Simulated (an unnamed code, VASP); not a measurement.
One calculation of InP, two programs

The input INCAR:

```
PREC     = Accurate       # precision mode
ENCUT    = 520            # plane-wave cutoff, eV
EDIFF    = 1E-6           # SCF threshold, eV
ISMEAR   = 0              # smearing method
SIGMA    = 0.15           # smearing width, eV
LREAL    = F              # projectors in reciprocal space
LASPH    = T              # aspherical terms in the spheres
NELM     = 100            # most SCF steps
ALGO     = Normal         # electronic algorithm
ISIF     = 2              # what is computed and relaxed
LWAVE    = F              # write WAVECAR
LCHARG   = F              # write CHGCAR
GGA      = PE             # functional
NBANDS   = 16             # bands
```

KPOINTS

```
regular mesh
0
Gamma
  18 18 18
```

Contents of POSCAR:

```
InP
1.0
    0.0000000000      2.7700219066      2.8441236977
    2.6963356396      0.0000000000      2.8441236977
    2.6963356396      2.7700219066      0.0000000000
In P
1 1
Direct
    0.0000000000      0.0000000000      0.0000000000
    0.5000000000      0.5000000000      0.5000000000
```

Input for the unnamed code:

```yaml
crystal:
  lattice:
    - [0.0, 2.7700219066, 2.8441236977]
    - [2.6963356396, 0.0, 2.8441236977]
    - [2.6963356396, 2.7700219066, 0.0]
  atoms:
    - { symbol: In, position: [0.0, 0.0, 0.0] }
    - { symbol: P, position: [0.5, 0.5, 0.5] }
basis:
  ecutwfc: 420
kpoints:
  mp_grid: { grid: [18, 18, 18] }
hamiltonian:
  xc: pbe
scf:
  occupations: { method: gaussian, width: 0.15 }
output:
  forces: true
  stress: true
  eigenvalues: true
```

Change from the starting cell: strain +e along x and -e along y -0.0133, strain +e along z and -e/2 along x and y +0.0267.

Alike in both runs: task single point; functional PBE; k mesh 18 × 18 × 18; occupations gaussian, width 0.15 eV; no spin polarisation.

|  | VASP | unnamed code |
| --- | --- | --- |
| version | VASP 6.6.1 | unnamed code |
| potentials or method | VASP PAW PBE potentials, release 64 (In_d, P) | scalar-relativistic, plane waves, PAW |
| plane-wave cutoff (eV) | 520 | 420 |
| valence electrons in the cell | 18 | 18 |

The unnamed code gave:

| Item | Value |
| --- | --- |
| gap on the k mesh at the Fermi level (eV) | none |
| pressure (GPa) | 0.4 |
| traceless stress, the component that is largest in VASP (GPa) | 3.07 |

**Question.** Estimate VASP's values.

**Answer.** gap on the k mesh at the Fermi level (eV): none; pressure (GPa): 0.3; traceless stress, the component that is largest in VASP (GPa): 3.05.

A gap of «none» marks a metal or a gap that the smearing closes.

Cost of the runs:

|  | unnamed code | VASP |
| --- | --- | --- |
| wall time | 14 s | not given |
| run on | 1 thread | 1 core |
| processor | Intel Xeon 6975P-C (Granite Rapids) | Intel Xeon Platinum 8259CL (Skylake/Cascade Lake) |
| launch command | `dft run input.yaml --threads 1 --pin off --max-ram 2048MiB --backend cpu --events-out ev --progress --plain --runs-dir out` | `mpirun -np 1 vasp_std > vasp.out` |

Each time is that of a single run on a shared host, so it is rough. A time includes anything else that the run computed. The unnamed code was a development build. These times show the scale of the cost.
